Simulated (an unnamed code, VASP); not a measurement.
Two plane-wave programs on Bi

INCAR

```
SYSTEM = Bi
ALGO     = Normal         ! electronic algorithm
DIPOL    = 0.5 0.5 0.500
EDIFF    = 1E-7           ! SCF threshold, eV
ENCUT    = 520            ! plane-wave cutoff, eV
GGA      = PE             ! functional
IDIPOL   = 3            
ISIF     = 2              ! what is computed and relaxed
ISMEAR   = 0              ! smearing method
LASPH    = .True.         ! aspherical terms in the spheres
LCHARG   = .True.         ! write CHGCAR
LDIPOL   = .True.       
LELF     = .True.         ! ELF
LREAL    = .False.        ! projectors in reciprocal space
LVACPOTAV= .True.       
LVHAR    = .True.       
LWAVE    = .False.        ! write WAVECAR
NBANDS   = 22             ! bands
NELM     = 80             ! most SCF steps
PREC     = Accurate       ! precision mode
SIGMA    = 0.02           ! smearing width, eV
```

Contents of KPOINTS:

```
k-points
0
Gamma
  9 9 1
  0 0 0
```

The input POSCAR:

```
Bi
1.0
    4.2090000000      0.0000000000      0.0000000000
   -2.1045000000      3.6451009245      0.0000000000
    0.0000000000      0.0000000000     28.0000000000
Bi
2
Direct
    0.3333333333      0.6666666667      0.5396071429
    0.6666666667      0.3333333333      0.4603928571
```

Input for the unnamed code:

```yaml
crystal:
  lattice:
    - [4.209, 0.0, 0.0]
    - [-2.1045, 3.6451009245, 0.0]
    - [0.0, 0.0, 28.0]
  atoms:
    - { symbol: Bi, position: [0.3333333333, 0.6666666667, 0.5396071429] }
    - { symbol: Bi, position: [0.6666666667, 0.3333333333, 0.4603928571] }
  periodic: [true, true, false]
basis:
  ecutwfc: 420
kpoints:
  mp_grid: { grid: [9, 9, 1] }
hamiltonian:
  xc: pbe
scf:
  occupations: { method: gaussian, width: 0.02 }
output:
  forces: true
  stress: true
  eigenvalues: true
  write_density: true
  write_potential: true
  elf: true
  volumetric_format: npy
```

Alike in both runs: task single point; functional PBE; k mesh 9 × 9 × 1; occupations gaussian, width 0.02 eV; no spin polarisation.

|  | VASP | unnamed code |
| --- | --- | --- |
| version | VASP 6.6.1 | unnamed code |
| potentials or method | VASP PAW PBE potentials, release 64 (Bi_d), cutoff 520 eV | scalar-relativistic, plane waves, PAW |
| valence electrons in the cell | 30 | 30 |

VASP gave:

| Quantity | Value |
| --- | --- |
| rms of the force components (eV/Å) | 1.089 |
| work function, face that differs most (eV) | 3.52 |

Problem. What did the unnamed code give for the same quantities?

Solution. rms of the force components (eV/Å): 1.092; work function, face that differs most (eV): 3.46.

Atom by atom the forces differ by 0.003 eV/Å (rms over components).

Spin-orbit coupling is off throughout.

Run times:

|  | unnamed code | VASP |
| --- | --- | --- |
| wall time | 4.3 s | not given |
| run on | 1 thread | 1 core |
| processor | Intel Xeon 6975P-C (Granite Rapids) | AMD EPYC 7R13 (Zen 3) |
| launch command | `dft run input.yaml --threads 1 --pin off --max-ram 3072MiB --backend cpu --events-out ev --progress --plain --runs-dir out` | `mpirun -np 1 vasp_std > vasp.out` |

Each run was timed once on a host shared with other jobs, which can slow it. A time includes anything else that the run computed. The unnamed code was a development build.
